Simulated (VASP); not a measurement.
SnTe:

```
Sn Te
1.0
     5.38790    0.04283    0.00000
    -2.65686    4.64464    0.00000
     0.00000    0.00000    6.42393
Sn Te
2 2
Direct
  0.33256 0.66671 0.25000
  0.66744 0.33329 0.75000
  0.66822 0.33327 0.25000
  0.33178 0.66673 0.75000
```

This cell differs from its parent crystal: shear xy strain +1.6%.

Base run:

* Program: VASP 6.6.1
* Functional: r2SCAN
* Potentials or basis: VASP PAW PBE potentials, release 64 (Sn_d, Te)
* Cutoff: 550 eV
* k mesh: 6 × 6 × 4
* Occupations: gaussian, width 0.01 eV
* Spin: no spin polarisation

Its results: band gap on the k mesh 0.51 eV (least direct gap 0.53 eV); pressure 0.0 GPa.

Q: The run is repeated on the same cell with these changes: functional from r2SCAN to PBE; cutoff from 550 eV to 500 eV; occupations from gaussian, width 0.01 eV to fermi-dirac, width 0.02 eV. What comes out?

A: Band gap on the k mesh 0.45 eV; pressure 0.6 GPa.

Caveats: semilocal functionals underestimate gaps, and a narrow one can read as zero; spin-orbit coupling is left out, which moves the levels of the heavy elements; the PAW data sets were made with another functional, which shifts forces and pressure a little (at least some runs).

A k mesh can miss the band edges.

Wall time of the runs with 4 atoms in the input: PBE single point, 3.3 min; r2SCAN single point, 23 min. They ran on one MPI rank of virtual AMD Turin. Launch command: `mpirun -np 1 vasp_std > vasp.out`. The times give a sense of scale, and aren't a controlled comparison. The hosts were shared with other jobs.
